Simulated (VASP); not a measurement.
WSO: relaxation of cell and atoms with PBE

WSO, a slab with vacuum:

```xyz
3
Lattice="3.2838 0.0000 0.0000 -1.6419 2.8438 0.0000 0.0000 0.0000 18.0000" Properties=species:S:1:pos:R:3 pbc="T T T"
W     0.0000    1.8959    9.0000
O     1.6419    0.9479   10.6031
S     1.6419    0.9479    7.3969
```

| Quantity | Value |
| --- | --- |
| Program | VASP 6.6.1 |
| Task | relaxation of cell and atoms |
| Functional | PBE |
| Potentials or basis | VASP PAW PBE potentials, release 64 (W_sv, O, S) |
| Cutoff | 700 eV |
| k mesh | 12 × 12 × 1 |
| Occupations | fermi-dirac, width 0.02 eV |
| Spin | no spin polarisation |
| Dipole correction | yes |
| Further INCAR settings | ALGO = Normal; EDIFF = 1e-07; NELMDL = -8; IBRION = 2; EDIFFG = -0.005; NSW = 80; ISIF = 3 |

```
Relaxed cell                          : a = 3.009 Å, b = 3.009 Å, c = 18.000 Å, α = 90.00°, β = 90.00°, γ = 120.00°
Space group after relaxing (to 0.1 Å) : P3m1 (No. 156)
Energy gained by relaxing             : 822.1 meV/atom
Ionic steps                           : 17
Band gap on the k mesh                : 1.55 eV (least direct gap 2.32 eV)
```

Forces in eV/Å, atoms in the order of the input:
```
W    0.000  0.000  0.003
O    0.000  0.000 -0.001
S    0.000  0.000 -0.002
```

Step by step:
```tsv
step	energy change (eV)	largest force (eV/Å)	pressure (GPa)	volume (Å³)
1	0.0000	5.3355	-9.59	168.09
2	-1.5407	2.5277	12.70	120.60
3	-2.2754	2.0861	0.14	134.29
4	-2.2771	1.9056	0.64	133.51
5	-2.3306	3.0156	-0.19	140.11
6	-2.4036	1.1991	-0.01	137.21
7	-2.4581	0.3018	-0.96	143.12
8	-2.4612	0.3136	-0.81	141.97
9	-2.4624	0.3433	0.68	140.34
10	-2.4661	0.1037	-0.03	141.09
11	-2.4661	0.1021	0.02	141.05
12	-2.4662	0.0068	-0.01	141.07
13	-2.4662	0.0077	-0.01	141.07
14	-2.4662	0.0072	-0.02	141.13
15	-2.4662	0.0072	-0.02	141.13
16	-2.4662	0.0071	-0.02	141.14
17	-2.4662	0.0025	-0.01	141.14
```

Final structure:
```
W O S
1.0
     3.00896    0.00000    0.00000
    -1.50448    2.60583    0.00000
     0.00000    0.00000   18.00000
W O S
1 1 1
Direct
  0.33333 0.66667 0.50855
  0.66667 0.33333 0.57362
  0.66667 0.33333 0.41783
```

Levels at points of the mesh, in eV from the valence-band top:
```
           k point  band 10  band 11  band 12  band 13  band 14  band 15  band 16  band 17
(0.00, 0.00, 0.00)    -3.46    -2.23    -2.23     0.00     2.32     2.32     2.86     2.86
(0.50, 0.00, 0.00)    -5.07    -3.02    -2.34    -1.33     2.53     2.98     3.55     4.59
```

It took 12 min on 1 thread of AMD EPYC 9R45 96-Core Processor (Zen 5), with other jobs on the host, peak memory 0.41 GiB.

Caveat: the volume moved by over 15 % at a fixed basis, so the end points are rough; the relaxation moved the vacuum too, so the length across it says nothing of the material; spin-orbit coupling is left out, which moves the levels of the heavy elements.
